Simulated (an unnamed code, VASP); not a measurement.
As: VASP beside the unnamed code

```
As
1.0
    14.00000    0.00000    0.00000
     0.00000   14.40000    0.00000
     0.00000    0.00000   14.80000
As
1
Direct
  0.50000 0.50000 0.50000
```

Alike in both runs: task single point; functional PBE; k mesh 1 × 1 × 1; occupations fermi-dirac, width 0.01 eV; collinear spin.

|  | VASP | unnamed code |
| --- | --- | --- |
| version | VASP 6.6.1 | unnamed code |
| potentials or method | VASP PAW PBE potentials, release 64 (As) | plane waves (420 eV) with PAW, scalar-relativistic |
| plane-wave cutoff (eV) | 520 | 420 |
| valence electrons in the cell | 5 | 15 |

The unnamed code gave:

* gap on the k mesh at the Fermi level (eV): 2.31
* net moment per atom (μB): 3.00
* size of the moment on the site where the two differ most (μB): 3.00

Problem. Which values does VASP return?

Solution. gap on the k mesh at the Fermi level (eV): 2.30; net moment per atom (μB): 3.00; size of the moment on the site where the two differ most (μB): 1.25.

Site moments also hang on the region over which each program counts them. VASP's potentials hold 5 valence electrons a cell and the unnamed code's 15, so a difference there can come from the potentials and not from the codes.

Cost of the runs:

- unnamed code: 9 s of wall time on 4 threads of an Intel Xeon Platinum 8488C (Sapphire Rapids), started by `dft run input.yaml --threads 4 --pin off --max-ram 10240MiB --backend cpu --events-out ev --progress --plain --runs-dir out`.

Each time is that of a single run on a shared host, so it is rough. A time includes anything else that the run computed. The unnamed code was a development build.
